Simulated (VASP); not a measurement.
The system is CdSe.

```
Cd Se
1.0
     4.30000    0.00000    0.00000
    -2.15000    3.72391    0.00000
     0.00000    0.00000    7.02000
Cd Se
2 2
Cartesian
  0.0000 2.4826 0.0000
  2.1500 1.2413 3.5100
  0.0000 2.4826 2.7027
  2.1500 1.2413 6.2127
```

```yaml
Program: VASP 6.6.1
Task: relaxation of cell and atoms
Functional: PBE
Dispersion: D3(BJ)
Potentials_or_basis: VASP PAW PBE potentials, release 64 (Cd, Se)
Cutoff: 500 eV
k_mesh: 5 × 5 × 3
Occupations: gaussian, width 0.01 eV
Spin: no spin polarisation
```

At the start: pressure 1.3 GPa; volume 28.10 Å³/atom.

**Question.** Where does the relaxation end?

**Answer.** Over 4 steps the energy falls by 6.9 meV/atom and the volume is 28.74 Å³/atom (+2.3 %); space group P6_3mc (No. 186, to 0.1 Å) before and after.

Step by step:
```csv
step,energy change (eV),largest force (eV/Å),pressure (GPa),volume (Å³)
1,0.0000,0.2967,1.29,112.41
2,-0.0248,0.0440,-0.50,116.13
3,-0.0260,0.0888,-0.21,115.45
4,-0.0275,0.0460,0.00,114.97
```

Final structure:
```
CELL_PARAMETERS angstrom
4.35461 0.00000 0.00000
-2.17731 3.77120 0.00000
0.00000 0.00000 7.00104
ATOMIC_POSITIONS crystal
Cd 0.33333 0.66667 0.00232
Cd 0.66667 0.33333 0.50232
Se 0.33333 0.66667 0.38268
Se 0.66667 0.33333 0.88268
```

Caveat: the relaxation stopped at a loose force limit of 0.05 eV/Å, so its end isn't a converged minimum.

The PBE+D3(BJ) cell relaxation behind this (4 atoms in its input) needed 88 s of wall time on one MPI rank of Intel Xeon 8481C. The command was `mpirun -np 1 vasp_std > vasp.out`. The host was shared with other jobs, which can slow a run.
